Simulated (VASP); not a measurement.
# Pt2Cl in VASP: a series of runs

The runs below take Pt2Cl through single point, relaxation of cell and atoms, with PBE.

Program: VASP 6.6.1. These are calculated values, not measurements. Logs are shortened: lines on timing, memory, paths and dates and some standing lists are left out, and cuts for length are marked.

## 1. The cell of the first run

The typed cell holds 3 atoms: a = 7.327 Å, b = 7.327 Å, c = 7.327 Å, α = 22.30°, β = 22.30°, γ = 22.30°.

## 2. Single point, PBE

Contents of INCAR:

```
SYSTEM = Pt2Cl
ALGO     = Normal         ! electronic algorithm
EDIFF    = 1E-6           ! SCF threshold, eV
ENCUT    = 500            ! plane-wave cutoff, eV
GGA      = PE             ! functional
GGA_COMPAT= .FALSE.      
ISIF     = 2              ! what is computed and relaxed
ISMEAR   = 0              ! smearing method
LASPH    = .TRUE.         ! aspherical terms in the spheres
LCHARG   = .FALSE.        ! write CHGCAR
LREAL    = .FALSE.        ! projectors in reciprocal space
LWAVE    = .FALSE.        ! write WAVECAR
NBANDS   = 20             ! bands
NELM     = 120            ! most SCF steps
PREC     = Accurate       ! precision mode
SIGMA    = 0.1            ! smearing width, eV
```

Contents of KPOINTS:

```
k-points
0
G
  6 6 6
  0 0 0
```

Contents of POSCAR:

```
Pt2Cl
1.0
    1.4168719634      0.8180314095      7.1418327085
   -1.4168719634      0.8180314095      7.1418327085
    0.0000000000     -1.6360628189      7.1418327085
Pt Cl
2 1
Direct
    0.2273242045      0.2273242045      0.2273242045
    0.0021730986      0.0021730986      0.0021730986
    0.1147605419      0.1147605419      0.1147605419
```

Potentials or basis: VASP PAW PBE potentials, release 64 (Pt, Cl).

Command:

```bash
$ cat potpaw_PBE.64/Pt/POTCAR potpaw_PBE.64/Cl/POTCAR > POTCAR
$ mpirun -np 1 vasp_std > vasp.out
```

OUTCAR:

```text
SYSTEM = Pt2Cl
   EDIFF = 1E-6
   ENCUT = 500
   GGA = PE
   ISIF = 2
   ISMEAR = 0
   LASPH = .TRUE.
   LREAL = .FALSE.
   NELM = 120
   PREC = Accurate

 ion  position               nearest neighbor table
   1  0.227  0.227  0.227-   3 2.41   2 2.84   2 2.84   2 2.84
   2  0.002  0.002  0.002-   3 2.41   1 2.84   1 2.84   1 2.84
   3  0.115  0.115  0.115-   1 2.41   2 2.41

  LATTYP: Found a trigonal (rhomboedric) cell.
 ALAT       =     7.3268326024
 COS(alpha) =     0.9252073931

  Lattice vectors:

 A1 = (   1.4168719634,   0.8180314095,   7.1418327085)
 A2 = (  -1.4168719634,   0.8180314095,   7.1418327085)
 A3 = (   0.0000000000,  -1.6360628189,   7.1418327085)

Analysis of symmetry for initial positions (statically):
=====================================================================
 Subroutine PRICEL returns:
 Original cell was already a primitive cell.

 Routine SETGRP: Setting up the symmetry group for a
 trigonal (rhombohedral) supercell.

 Subroutine GETGRP returns: Found  6 space group operations
 (whereof  6 operations were pure point group operations)
 out of a pool of 12 trial point group operations.

The static configuration has the point symmetry C_3v.

Analysis of symmetry for dynamics (positions and initial velocities):
=====================================================================
 Subroutine PRICEL returns:
 Original cell was already a primitive cell.

 Routine SETGRP: Setting up the symmetry group for a
 trigonal (rhombohedral) supercell.

 Subroutine GETGRP returns: Found  6 space group operations
 (whereof  6 operations were pure point group operations)
 out of a pool of 12 trial point group operations.

The dynamic configuration has the point symmetry C_3v.

 Subroutine INISYM returns: Found  6 space group operations
 (whereof  6 operations are pure point group operations),
 and found     1 'primitive' translations

----------------------------------------------------------------------------------------

                                     Primitive cell

  volume of cell :      49.6663

  direct lattice vectors                    reciprocal lattice vectors
     1.416871963  0.818031409  7.141832708     0.352890037  0.203741158  0.046673361
[... 82 lines left out ...]
   ISPIN  =      1    spin polarized calculation?
   LNONCOLLINEAR =      F non collinear calculations
   LSORBIT =      F    spin-orbit coupling
   LASPH  =      T    aspherical Exc in radial PAW
   ENCUT  =  500.0 eV  36.75 Ry    6.06 a.u.  13.36 13.36 13.36*2*pi/ulx,y,z
   NELM   =    120;   NELMIN=  2; NELMDL= -5     # of ELM steps
   EDIFF  = 0.1E-05   stopping-criterion for ELM
   LREAL  =      F    real-space projection
   EDIFFG = 0.1E-04   stopping-criterion for IOM
   NSW    =      0    number of steps for IOM
   IBRION =     -1    ionic relax: 0-MD 1-quasi-New 2-CG
   NFREE  =      0    steps in history (QN), initial steepest desc. (CG)
   ISIF   =      2    stress and relaxation
   ISYM   =      2    0-nonsym 1-usesym 2-fastsym
   POTIM  = 0.5000    time-step for ionic-motion
   TEBEG  =    0.0;   TEEND  =   0.0 temperature during run
   PSTRESS=    0.0 pullay stress
   NELECT =      27.0000    total number of electrons
   NUPDOWN=      -1.0000    fix difference up-down
   EMIN   =  10.00;   EMAX   =-10.00  energy-range for DOS
   EFERMI =   0.00;   METHOD = LEGACY
   ISMEAR =     0;   SIGMA  =   0.10  broadening in eV -4-tet -1-fermi 0-gaus
   EFERMI_NEDOS =   21; number of points for ismear=-14 and -15
   IALGO  =     38    algorithm
   IMIX   =      4    mixing-type and parameters
     AMIX     =   0.40;   BMIX     =  1.00
     AMIX_MAG =   1.60;   BMIX_MAG =  1.00
  volume/ion in A,a.u.               =      16.56       111.72
  Fermi-wavevector in a.u.,A,eV,Ry     =   1.336110  2.524882 24.288987  1.785190
  Thomas-Fermi vector in A             =   2.464762
   LORBIT       =      0    0 simple, 1 ext, 2 COOP (PROOUT), +10 PAW based schemes
   GGA     = PE    functional components
   LHFCALC =     F    Hartree Fock is set to
   AEXX    =    0.0000 exact exchange contribution
   IVDW    =     0    specifies the selected vdW correction
   LEPSILON=     F    determine dielectric tensor
   LRPA    =     F    only Hartree local field effects (RPA)
 non-spin polarized calculation
 Gauss-broadening in eV      SIGMA  =   0.10
  energy-cutoff  :      500.00
  volume of cell :       49.67
 maximum number of plane-waves:      1275
 NGX is ok and might be reduce to    54

 number of electron      26.9999999 magnetization

 Free energy of the ion-electron system (eV)
  ---------------------------------------------------
  ext. energy  EPLUGINS =         0.00000000
  ---------------------------------------------------
  free energy    TOTEN  =       -13.39018725 eV

  energy without entropy =      -13.37767917  energy(sigma->0) =      -13.38393321

 E-fermi :   8.2382     XC(G=0): -12.1677

 val. band max:        8.1935541553   @ k =   0.5000   0.1667   0.1667
 cond. band min:       8.2489709693   @ k =  -0.1667   0.1667   0.0000
 fundamental gap:      0.0554168139
 Fermi energy:         8.2382414746

 k-point     1 :       0.0000    0.0000    0.0000
  band No.  band energies     occupation
      1      -9.0584      2.00000
      2       0.3951      2.00000
      3       0.7448      2.00000
      4       2.0069      2.00000
      5       4.8213      2.00000
      6       5.2532      2.00000
[... 541 lines left out ...]
     19      18.6729      0.00000
     20      19.1118      0.00000

 [... further k-points ...]

------------------------ aborting loop because EDIFF is reached ----------------------------------------

  FORCE on cell =-STRESS in cart. coord.  units (eV):
  Direction    XX          YY          ZZ          XY          YZ          ZX
  --------------------------------------------------------------------------------------
  -------------------------------------------------------------------------------------
  Total       -0.0787575     -0.0787575     -0.0920511      0.0000000     -0.0000000      0.0000000
  in kB       -2.5406270     -2.5406270     -2.9694632      0.0000000     -0.0000000      0.0000000
  external PRESSURE =      -2.6835724 kB  Pullay stress =       0.0000000 kB

 VOLUME and BASIS-vectors are now :
 -----------------------------------------------------------------------------
  energy-cutoff  :      500.00
  volume of cell :       49.67
      direct lattice vectors                 reciprocal lattice vectors
     1.416871963  0.818031409  7.141832708     0.352890037  0.203741158  0.046673361
    -1.416871963  0.818031409  7.141832708    -0.352890037  0.203741158  0.046673361
     0.000000000 -1.636062819  7.141832708     0.000000000 -0.407482316  0.046673361

 POSITION                                       TOTAL-FORCE (eV/Angst)
 -----------------------------------------------------------------------------------
      0.00000      0.00000      4.87053         0.000000      0.000000      0.016725
      0.00000      0.00000      0.04656         0.000000     -0.000000     -0.015278
      0.00000      0.00000      2.45880         0.000000     -0.000000     -0.001447
 -----------------------------------------------------------------------------------
    total drift:                               -0.000000     -0.000000      0.000130

  FREE ENERGIE OF THE ION-ELECTRON SYSTEM (eV)
  ---------------------------------------------------
  free  energy   TOTEN  =       -13.3901872456 eV

  energy  without entropy=      -13.3776791727  energy(sigma->0) =      -13.38393321
```

stdout:

```text
POSCAR found type information on POSCAR PtCl
 POSCAR found :  2 types and       3 ions
 scaLAPACK will be used
 LDA part: xc-table for (Slater+PW92), standard interpolation
 POSCAR, INCAR and KPOINTS ok, starting setup
 FFT: planning ... GRIDC
 FFT: planning ... GRID_SOFT
 FFT: planning ... GRID
 WAVECAR not read
 entering main loop
```

It took 4.1 min on 1 thread of Intel Xeon (Emerald Rapids), shared host; peak memory 0.39 GiB.

Results:

```yaml
Free_energy: -13.3902 eV
Pressure: -0.3 GPa
Largest_force: 0.017 eV/Å
Band_gap_on_the_k_mesh: zero (an odd number of electrons rules out a gap without spin polarisation)
```

Forces on the atoms (eV/Å):
```
Pt   0.000  0.000  0.017
Pt   0.000  0.000 -0.015
Cl   0.000  0.000 -0.001
```

Levels at points of the mesh, in eV from the Fermi level:
| k point | band 10 | band 11 | band 12 | band 13 | band 14 | band 15 | band 16 | band 17 | band 18 | band 19 |
| --- | --- | --- | --- | --- | --- | --- | --- | --- | --- | --- |
| (0.00, 0.00, 0.00) | -1.38 | -1.38 | -1.05 | -1.05 | 0.75 | 0.75 | 3.20 | 4.32 | 10.45 | 12.60 |
| (0.50, 0.00, 0.00) | -1.76 | 0.05 | 0.29 | 0.44 | 0.70 | 2.37 | 2.55 | 5.95 | 8.25 | 8.46 |
| (0.50, 0.50, 0.00) | -0.91 | -0.80 | 0.07 | 0.30 | 0.43 | 1.29 | 3.24 | 6.30 | 6.98 | 8.41 |
| (0.50, 0.50, 0.50) | -1.64 | -1.64 | -0.54 | -0.54 | -0.23 | 0.47 | 0.47 | 7.32 | 9.84 | 13.51 |

Caveat: the k points lie up to 0.43 Å⁻¹ apart, too coarse for converged energies and pressures of a metal; spin-orbit coupling is left out, which moves the levels of the heavy elements.

## 3. Relaxation of cell and atoms, PBE

This run uses another cell than the first one, of 16.78 Å³/atom.

Contents of INCAR:

```
ALGO     = Normal         # electronic algorithm
EDIFF    = 1E-7           # SCF threshold, eV
EDIFFG   = -0.04          # ionic threshold
ENCUT    = 500            # plane-wave cutoff, eV
GGA      = PE             # functional
GGA_COMPAT= F            
IBRION   = 2              # ionic algorithm
ISIF     = 3              # what is computed and relaxed
ISMEAR   = 0              # smearing method
LASPH    = T              # aspherical terms in the spheres
LCHARG   = F              # write CHGCAR
LREAL    = F              # projectors in reciprocal space
LWAVE    = F              # write WAVECAR
NELM     = 120            # most SCF steps
NELMIN   = 4            
NSW      = 90             # ionic steps
PREC     = Accurate       # precision mode
SIGMA    = 0.1            # smearing width, eV
```

Contents of KPOINTS:

```
k-points
0
Gamma
  6 6 6
```

Contents of POSCAR:

```
Pt2Cl
1.0
    1.4188179133      0.8191549042      7.2174860430
   -1.4188179133      0.8191549042      7.2174860430
    0.0000000000     -1.6383098084      7.2174860430
Pt Cl
2 1
Direct
    0.2297978106      0.2297978106      0.2297978106
    0.0035264843      0.0035264843      0.0035264843
    0.1109335500      0.1109335500      0.1109335500
```

Potentials or basis: VASP PAW PBE potentials, release 64 (Pt, Cl).

Command:

```bash
$ cat potpaw_PBE.64/Pt/POTCAR potpaw_PBE.64/Cl/POTCAR > POTCAR
$ mpirun -np 1 vasp_std > vasp.out
```

Run time: 13 min. Hardware: 1 thread of Intel Xeon 8481C, shared host; peak memory 0.44 GiB.

Results (log left out):

| Quantity | Value |
| --- | --- |
| Free energy | -13.3907 eV |
| Relaxed volume | 16.54 Å³/atom |
| Relaxed cell | a = 7.322 Å, b = 7.322 Å, c = 7.322 Å, α = 22.31°, β = 22.31°, γ = 22.31° |
| Space group after relaxing (to 0.1 Å) | R-3m (No. 166) |
| Energy gained by relaxing | 13.5 meV/atom |
| Ionic steps | 9 |
| Pressure after relaxing | -0.1 GPa |
| Largest force after relaxing | 0.024 eV/Å |
| Band gap on the k mesh | zero (an odd number of electrons rules out a gap without spin polarisation) |

Forces on the atoms (eV/Å):
```
Pt   0.000  0.000  0.007
Pt   0.000  0.000  0.017
Cl   0.000  0.000 -0.024
```

Stress tensor (GPa, compression positive):
```
-0.13  0.00  0.00
 0.00 -0.13  0.00
 0.00  0.00  0.00
```

Step by step:
| step | energy change (eV) | largest force (eV/Å) | pressure (GPa) | volume (Å³) |
| --- | --- | --- | --- | --- |
| 1 | 0.0000 | 0.5540 | -1.20 | 50.33 |
| 2 | -0.0186 | 0.3805 | 1.15 | 49.42 |
| 3 | -0.0198 | 0.3964 | 2.03 | 49.13 |
| 4 | -0.0316 | 0.2972 | 1.09 | 49.32 |
| 5 | -0.0391 | 0.1310 | -0.14 | 49.65 |
| 6 | -0.0391 | 0.1311 | -0.09 | 49.63 |
| 7 | -0.0402 | 0.0804 | 0.03 | 49.59 |
| 8 | -0.0404 | 0.0454 | 0.12 | 49.57 |
| 9 | -0.0405 | 0.0235 | -0.08 | 49.62 |

Final structure:
```
CELL_PARAMETERS angstrom
1.41670 0.81793 7.13690
-1.41670 0.81793 7.13690
0.00000 -1.63586 7.13690
ATOMIC_POSITIONS crystal
Pt 0.22732 0.22732 0.22732
Pt 0.00206 0.00206 0.00206
Cl 0.11488 0.11488 0.11488
```

Levels at points of the mesh, in eV from the Fermi level:
```csv
k point,band 12,band 13,band 14,band 15,band 16,band 17
"(0.00, 0.00, 0.00)",-1.05,-1.05,0.75,0.75,3.20,4.32
"(0.50, 0.00, 0.00)",0.29,0.44,0.69,2.36,2.55,5.96
"(0.50, 0.50, 0.00)",0.06,0.29,0.43,1.29,3.24,6.30
"(0.50, 0.50, 0.50)",-0.54,-0.54,-0.23,0.47,0.47,7.32
```

Caveat: the k points lie up to 0.43 Å⁻¹ apart in the final cell, too coarse for converged energies and pressures of a metal; spin-orbit coupling is left out, which moves the levels of the heavy elements.

(Continued in part 2 of 2.)

The gap in the log of VASP goes by the Fermi energy; the results here count the filled bands.